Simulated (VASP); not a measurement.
# GaN in VASP: single point with PBE+D3(BJ)

Aim: the single point of GaN with PBE+D3(BJ).

Program: VASP 6.6.1. These are calculated values, not measurements. Logs are shortened: lines on timing, memory, paths and dates and some standing lists are left out, and cuts for length are marked.

## (1) The cell of the first run

The cell holds a slab with vacuum, 6 atoms: a = 3.195 Å, b = 3.195 Å, c = 19.648 Å, α = 90.00°, β = 90.00°, γ = 90.00°.

## (2) Single point, PBE+D3(BJ)

Input file INCAR:

```
  PREC = Accurate
  ENCUT = 520
  EDIFF = 1E-6
  ISMEAR = 0
  SIGMA = 0.05
  LREAL = False
  LASPH = True
  NELM = 120
  ALGO = Normal
  ISIF = 2
  LWAVE = False
  LCHARG = False
  LDIPOL = True
  IDIPOL = 3
  DIPOL = 0.5 0.5 0.500
  GGA = PE
  IVDW = 12
  NBANDS = 36
  GGA_COMPAT = False
  NELMDL = -8
```

Input file KPOINTS:

```
regular mesh
0
Gamma
  8 8 1
```

Input file POSCAR:

```
GaN
1.0
    3.1947246912      0.0000000000      0.0000000000
    0.0000000000      3.1947246912      0.0000000000
    0.0000000000      0.0000000000     19.6475287329
N Ga
3 3
Direct
    0.0000000000      0.5000000000      0.3562789038
    0.5000000000      0.0000000000      0.4712557808
    0.0000000000      0.5000000000      0.5870497489
    0.5000000000      0.5000000000      0.4137673423
    0.0000000000      0.0000000000      0.5268260519
    0.5000000000      0.5000000000      0.6465868289
```

Potentials or basis: VASP PAW PBE potentials, release 64 (N, Ga_d).

The run is started by

```sh
$ cat potpaw_PBE.64/N/POTCAR potpaw_PBE.64/Ga_d/POTCAR > POTCAR
$ mpirun -np 1 vasp_std > vasp.out
```

OUTCAR:

```text
PREC = Accurate
   ENCUT = 520
   EDIFF = 1E-6
   ISMEAR = 0
   LREAL = False
   LASPH = True
   NELM = 120
   ISIF = 2
   GGA = PE
   IVDW = 12
   NELMDL = -8
 IVDW          = 12

 ion  position               nearest neighbor table
   1  0.000  0.500  0.356-   4 1.96   4 1.96
   2  0.500  0.000  0.471-   5 1.93   5 1.93   4 1.96   4 1.96
   3  0.000  0.500  0.587-   6 1.98   6 1.98   5 1.99   5 1.99
   4  0.500  0.500  0.414-   1 1.96   1 1.96   2 1.96   2 1.96
   5  0.000  0.000  0.527-   2 1.93   2 1.93   3 1.99   3 1.99
   6  0.500  0.500  0.647-   3 1.98   3 1.98

  LATTYP: Found a simple tetragonal cell.
 ALAT       =     3.1947246912
 C/A-ratio  =     6.1499911986

  Lattice vectors:

 A1 = (   3.1947246912,   0.0000000000,   0.0000000000)
 A2 = (   0.0000000000,   3.1947246912,   0.0000000000)
 A3 = (   0.0000000000,   0.0000000000,  19.6475287329)

Analysis of symmetry for initial positions (statically):
=====================================================================
 Subroutine PRICEL returns:
 Original cell was already a primitive cell.

 Routine SETGRP: Setting up the symmetry group for a
 simple tetragonal supercell.

 Subroutine GETGRP returns: Found  4 space group operations
 (whereof  4 operations were pure point group operations)
 out of a pool of 16 trial point group operations.

The static configuration has the point symmetry C_2v.

Analysis of symmetry for dynamics (positions and initial velocities):
=====================================================================
 Subroutine PRICEL returns:
 Original cell was already a primitive cell.

 Routine SETGRP: Setting up the symmetry group for a
 simple tetragonal supercell.

 Subroutine GETGRP returns: Found  4 space group operations
 (whereof  4 operations were pure point group operations)
 out of a pool of 16 trial point group operations.

The dynamic configuration has the point symmetry C_2v.

 Subroutine INISYM returns: Found  4 space group operations
 (whereof  4 operations are pure point group operations),
 and found     1 'primitive' translations

----------------------------------------------------------------------------------------

                                     Primitive cell

  volume of cell :     200.5279

  direct lattice vectors                    reciprocal lattice vectors
     3.194724691  0.000000000  0.000000000     0.313016018  0.000000000  0.000000000
     0.000000000  3.194724691  0.000000000     0.000000000  0.313016018  0.000000000
     0.000000000  0.000000000 19.647528733     0.000000000  0.000000000  0.050896986

  length of vectors
     3.194724691  3.194724691 19.647528733     0.313016018  0.313016018  0.050896986

  position of ions in fractional coordinates (direct lattice)
     0.000000000  0.500000000  0.356278904
     0.500000000  0.000000000  0.471255781
     0.000000000  0.500000000  0.587049749
     0.500000000  0.500000000  0.413767342
     0.000000000  0.000000000  0.526826052
     0.500000000  0.500000000  0.646586829

  ion indices of the primitive-cell ions
   primitive index   ion index
                 1           1
                 2           2
                 3           3
                 4           4
                 5           5
                 6           6

----------------------------------------------------------------------------------------

 KPOINTS: regular mesh

Automatic generation of k-mesh.
 Grid dimensions read from file:
 generate k-points for:    8    8    1

 Generating k-lattice:

  Cartesian coordinates                     Fractional coordinates (reciprocal lattice)
     0.039127002  0.000000000  0.000000000     0.125000000  0.000000000  0.000000000
     0.000000000  0.039127002  0.000000000     0.000000000  0.125000000  0.000000000
     0.000000000  0.000000000  0.050896986     0.000000000  0.000000000  1.000000000

  Length of vectors
     0.039127002  0.039127002  0.050896986

  Shift w.r.t. Gamma in fractional coordinates (k-lattice)
     0.000000000  0.000000000  0.000000000

 Subroutine IBZKPT returns following result:
 ===========================================

 Found     25 irreducible k-points:

 Following reciprocal coordinates:
            Coordinates               Weight
  0.000000  0.000000  0.000000      1.000000
  0.125000  0.000000  0.000000      2.000000
  0.000000  0.125000  0.000000      2.000000
  0.250000  0.000000  0.000000      2.000000
  0.000000  0.250000  0.000000      2.000000
  0.375000  0.000000  0.000000      2.000000
[... 16 lines left out ...]
  0.500000  0.375000  0.000000      2.000000
 -0.375000  0.500000  0.000000      2.000000
   k-points           NKPTS =     25   k-points in BZ     NKDIM =     25   number of bands    NBANDS=     36
   number of dos      NEDOS =    301   number of ions     NIONS =      6
   total plane-waves  NPLWV =  86400
   dimension x,y,z NGX =    24 NGY =   24 NGZ =  150
   dimension x,y,z NGXF=    48 NGYF=   48 NGZF=  300
   ions per type =               3   3
   NGX,Y,Z   is equivalent  to a cutoff of  12.49, 12.49, 12.69 a.u.
   NGXF,Y,Z  is equivalent  to a cutoff of  24.98, 24.98, 25.38 a.u.
 SYSTEM =  unknown system
   PREC   = accura    normal or accurate (medium, high low for compatibility)
   ISTART =      0    job   : 0-new  1-cont  2-samecut
   ICHARG =      2    charge: 1-file 2-atom 10-const
   ISPIN  =      1    spin polarized calculation?
   LNONCOLLINEAR =      F non collinear calculations
   LSORBIT =      F    spin-orbit coupling
   LASPH  =      T    aspherical Exc in radial PAW
   ENCUT  =  520.0 eV  38.22 Ry    6.18 a.u.   5.94  5.94 36.53*2*pi/ulx,y,z
   NELM   =    120;   NELMIN=  2; NELMDL= -8     # of ELM steps
   EDIFF  = 0.1E-05   stopping-criterion for ELM
   LREAL  =      F    real-space projection
   EDIFFG = 0.1E-04   stopping-criterion for IOM
   NSW    =      0    number of steps for IOM
   IBRION =     -1    ionic relax: 0-MD 1-quasi-New 2-CG
   NFREE  =      0    steps in history (QN), initial steepest desc. (CG)
   ISIF   =      2    stress and relaxation
   ISYM   =      2    0-nonsym 1-usesym 2-fastsym
   POTIM  = 0.5000    time-step for ionic-motion
   TEBEG  =    0.0;   TEEND  =   0.0 temperature during run
   PSTRESS=    0.0 pullay stress
   NELECT =      54.0000    total number of electrons
   NUPDOWN=      -1.0000    fix difference up-down
   EMIN   =  10.00;   EMAX   =-10.00  energy-range for DOS
   EFERMI =   0.00;   METHOD = LEGACY
   ISMEAR =     0;   SIGMA  =   0.05  broadening in eV -4-tet -1-fermi 0-gaus
   EFERMI_NEDOS =   21; number of points for ismear=-14 and -15
   IALGO  =     38    algorithm
   IMIX   =      4    mixing-type and parameters
     AMIX     =   0.40;   BMIX     =  1.00
     AMIX_MAG =   1.60;   BMIX_MAG =  1.00
  volume/ion in A,a.u.               =      33.42       225.54
  Fermi-wavevector in a.u.,A,eV,Ry     =   1.057177  1.997775 15.206195  1.117624
  Thomas-Fermi vector in A             =   2.192440
   LORBIT       =      0    0 simple, 1 ext, 2 COOP (PROOUT), +10 PAW based schemes
   GGA     = PE    functional components
   LHFCALC =     F    Hartree Fock is set to
   AEXX    =    0.0000 exact exchange contribution
   IVDW    =    12    specifies the selected vdW correction
   LEPSILON=     F    determine dielectric tensor
   LRPA    =     F    only Hartree local field effects (RPA)
 non-spin polarized calculation
 Gauss-broadening in eV      SIGMA  =   0.05
  energy-cutoff  :      520.00
  volume of cell :      200.53
 maximum number of plane-waves:      5464
   NGX = 11   NGY = 11   NGZ = 73

 dipolmoment           0.000000      0.000000      0.014864 electrons x Angstroem

 number of electron      53.9999981 magnetization

 dipolmoment           0.000000      0.000000     -0.183838 electrons x Angstroem

 Free energy of the ion-electron system (eV)
  ---------------------------------------------------
  ext. energy  EPLUGINS =         0.00000000
  ---------------------------------------------------
  free energy    TOTEN  =       -31.08845784 eV

  energy without entropy =      -31.08156888  energy(sigma->0) =      -31.08501336

 E-fermi :  -2.3789     XC(G=0):  -5.0311

 val. band max:       -2.4099881790   @ k =   0.0000   0.0000   0.0000
 cond. band min:      -2.3675749753   @ k =   0.0000   0.0000   0.0000
 fundamental gap:      0.0424132037
 Fermi energy:        -2.3789415541

 k-point     1 :       0.0000    0.0000    0.0000
  band No.  band energies     occupation
      1     -18.5790      2.00000
      2     -18.0505      2.00000
      3     -16.8126      2.00000
      4     -16.7856      2.00000
      5     -16.7844      2.00000
      6     -16.7497      2.00000
[... 28 lines left out ...]
     35       5.6733      0.00000
     36       5.7100      0.00000

 k-point     2 :       0.1250    0.0000    0.0000
  band No.  band energies     occupation
      1     -18.5019      2.00000
      2     -18.0327      2.00000
      3     -16.8709      2.00000
      4     -16.7834      2.00000
      5     -16.7355      2.00000
      6     -16.7207      2.00000
[... 28 lines left out ...]
     35       5.4322      0.00000
     36       5.7228      0.00000

 k-point     3 :       0.0000    0.1250    0.0000
  band No.  band energies     occupation
      1     -18.5011      2.00000
      2     -18.0323      2.00000
      3     -16.7936      2.00000
      4     -16.7878      2.00000
      5     -16.7830      2.00000
      6     -16.7445      2.00000
[... 28 lines left out ...]
     35       4.9086      0.00000
     36       6.0817      0.00000

 k-point     4 :       0.2500    0.0000    0.0000
  band No.  band energies     occupation
      1     -18.3310      2.00000
      2     -17.9957      2.00000
      3     -16.9051      2.00000
      4     -16.7786      2.00000
      5     -16.7424      2.00000
      6     -16.6849      2.00000
[... 28 lines left out ...]
     35       5.5913      0.00000
     36       5.8094      0.00000

 k-point     5 :       0.0000    0.2500    0.0000
  band No.  band energies     occupation
      1     -18.3221      2.00000
      2     -17.9896      2.00000
      3     -16.8115      2.00000
      4     -16.7798      2.00000
      5     -16.7434      2.00000
      6     -16.7371      2.00000
[... 655 lines left out ...]
 k-point    22 :       0.3750    0.3750    0.0000
  band No.  band energies     occupation
      1     -18.0379      2.00000
      2     -17.8028      2.00000
      3     -16.8292      2.00000
      4     -16.8172      2.00000
      5     -16.8064      2.00000
      6     -16.6235      2.00000
[... 28 lines left out ...]
     35       5.6573      0.00000
     36       6.1009      0.00000

 k-point    23 :       0.5000    0.3750    0.0000
  band No.  band energies     occupation
      1     -18.0256      2.00000
      2     -17.7881      2.00000
      3     -16.8370      2.00000
      4     -16.8151      2.00000
      5     -16.8063      2.00000
      6     -16.5989      2.00000
[... 28 lines left out ...]
     35       5.7263      0.00000
     36       6.3295      0.00000

 k-point    24 :      -0.3750    0.5000    0.0000
  band No.  band energies     occupation
      1     -18.0196      2.00000
      2     -17.7766      2.00000
      3     -16.8372      2.00000
      4     -16.8142      2.00000
      5     -16.8026      2.00000
      6     -16.6225      2.00000
[... 28 lines left out ...]
     35       5.4645      0.00000
     36       6.3630      0.00000

 [... further k-points ...]

------------------------ aborting loop because EDIFF is reached ----------------------------------------

 vacuum level on the upper side and lower side of the slab       (xc-potential included)        -1.596         1.568

 Edisp (eV)   -1.03918

 E8    (eV) :    -0.4369

  FORCE on cell =-STRESS in cart. coord.  units (eV):
  Direction    XX          YY          ZZ          XY          YZ          ZX
  --------------------------------------------------------------------------------------
  -------------------------------------------------------------------------------------
  Total       0.00939    -1.83232    -0.62648     0.00000     0.00000     0.00000
  in kB       0.07500   -14.63990    -5.00542     0.00000     0.00000     0.00000
  external pressure =       -6.52 kB  Pullay stress =        0.00 kB

 VOLUME and BASIS-vectors are now :
 -----------------------------------------------------------------------------
  energy-cutoff  :      520.00
  volume of cell :      200.53
      direct lattice vectors                 reciprocal lattice vectors
     3.194724691  0.000000000  0.000000000     0.313016018  0.000000000  0.000000000
     0.000000000  3.194724691  0.000000000     0.000000000  0.313016018  0.000000000
     0.000000000  0.000000000 19.647528733     0.000000000  0.000000000  0.050896986

 POSITION                                       TOTAL-FORCE (eV/Angst)
 -----------------------------------------------------------------------------------
      0.00000      1.59736      7.00000         0.000000      0.000000      1.339570
      1.59736      0.00000      9.25901         0.000000      0.000000      0.773399
      0.00000      1.59736     11.53408         0.000000      0.000000     -0.034534
      1.59736      1.59736      8.12951         0.000000      0.000000     -2.118874
      0.00000      0.00000     10.35083         0.000000      0.000000      0.006863
      1.59736      1.59736     12.70383         0.000000      0.000000      0.033576
 -----------------------------------------------------------------------------------
    total drift:                                0.000000     -0.000000      0.000258

  FREE ENERGIE OF THE ION-ELECTRON SYSTEM (eV)
  ---------------------------------------------------
  free  energy   TOTEN  =       -32.1276426570 eV

  energy  without entropy=      -32.1207537037  energy(sigma->0) =      -32.12419818

 vacuum level on the upper side and lower side of the slab         2.672         5.925
```

Run time: 4.8 min. Hardware: 1 thread of Intel Xeon 8481C, shared host; peak memory 0.37 GiB.

What came out:

* Free energy: -32.1276 eV
* Largest force: 2.119 eV/Å
* Band gap on the k mesh: 0.01 eV (least direct gap 0.09 eV)
* Dispersion energy per atom: -0.173 eV

Forces in eV/Å, atoms in the order of the input:
```
N    0.000  0.000  1.340
N    0.000  0.000  0.773
N    0.000  0.000 -0.035
Ga   0.000  0.000 -2.119
Ga   0.000  0.000  0.007
Ga   0.000  0.000  0.034
```

Levels at points of the mesh, in eV from the valence-band top:
| k point | band 23 | band 24 | band 25 | band 26 | band 27 | band 28 | band 29 | band 30 | band 31 | band 32 |
| --- | --- | --- | --- | --- | --- | --- | --- | --- | --- | --- |
| (0.00, 0.00, 0.00) | -1.68 | -1.56 | -1.55 | -0.04 | 0.00 | 0.77 | 2.29 | 3.29 | 4.79 | 5.62 |
| (0.50, 0.00, 0.00) | -2.21 | -1.76 | -1.49 | -0.57 | -0.48 | 1.02 | 3.20 | 5.32 | 5.62 | 6.50 |
| (0.00, 0.50, 0.00) | -1.77 | -1.68 | -0.89 | -0.23 | -0.12 | 0.57 | 0.67 | 5.19 | 5.43 | 6.54 |
| (0.50, 0.50, 0.00) | -3.91 | -3.61 | -2.61 | -0.68 | -0.63 | 0.33 | 1.23 | 4.01 | 5.87 | 6.02 |

Caveat: the smearing spreads over this small gap; semilocal functionals underestimate gaps, and a narrow one can read as zero.

The gap in the log of VASP goes by the Fermi energy; the results here count the filled bands.